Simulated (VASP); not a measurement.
Write the native input for VASP 6.6.1 that does the following.

* Task: single point
* Functional: PBE
* Potentials or basis: VASP PAW PBE potentials, release 64 (Co)
* Cutoff: 520 eV
* k mesh: 24 × 24 × 12
* Occupations: gaussian, width 0.15 eV
* Spin: collinear spin, ferromagnetic start
* Starting moments: [1.375, 1.375] μB
* Fixed moment: 2.75 μB
* Dipole correction: no
* Further INCAR settings: ALGO = Normal; EDIFF = 1e-06; NBANDS = 20

The structure of Co lies in POSCAR:

```
Co
1.0
    2.6247115852      0.0000000000      0.0000000000
   -1.3123557926      2.2730669104      0.0000000000
    0.0000000000      0.0000000000      4.2449521042
Co
2
Direct
    0.6666666667      0.3333333333      0.2500000000
    0.3333333333      0.6666666667      0.7500000000
```

The input as run:

INCAR

```
SYSTEM = Co
ALGO     = Normal         ! electronic algorithm
EDIFF    = 1E-6           ! SCF threshold, eV
ENCUT    = 520            ! plane-wave cutoff, eV
GGA      = PE             ! functional
ISIF     = 2              ! what is computed and relaxed
ISMEAR   = 0              ! smearing method
ISPIN    = 2              ! spin polarisation
LASPH    = .True.         ! aspherical terms in the spheres
LCHARG   = .False.        ! write CHGCAR
LMAXMIX  = 4              ! l up to which the mixer works
LORBIT   = 11             ! projections on sites
LREAL    = .False.        ! projectors in reciprocal space
LWAVE    = .False.        ! write WAVECAR
MAGMOM   = 1.375 1.375    ! initial moments
NBANDS   = 20             ! bands
NELM     = 150            ! most SCF steps
NUPDOWN  = 2.75           ! fixed moment
PREC     = Accurate       ! precision mode
SIGMA    = 0.15           ! smearing width, eV
```

KPOINTS

```
k-points
0
Gamma
  24 24 12
  0 0 0
```

Potentials or basis: VASP PAW PBE potentials, release 64 (Co).

Launch:

```bash
$ cat potpaw_PBE.64/Co/POTCAR > POTCAR
$ mpirun -np 1 vasp_std > vasp.out
```

Results of the run:

The pressure is -26.0 GPa. The net moment is 2.75 μB per cell. The site moments are Co +1.43 μB and the valence electrons inside the program's atomic spheres are Co 8.02.

Caveat: the cell stands under tension; the total moment is fixed, so each spin has its own Fermi level and the state may be an excited one.

Wall time 6.1 min on 1 thread of Intel Xeon 8481C, with other jobs on the host, peak memory 0.39 GiB.
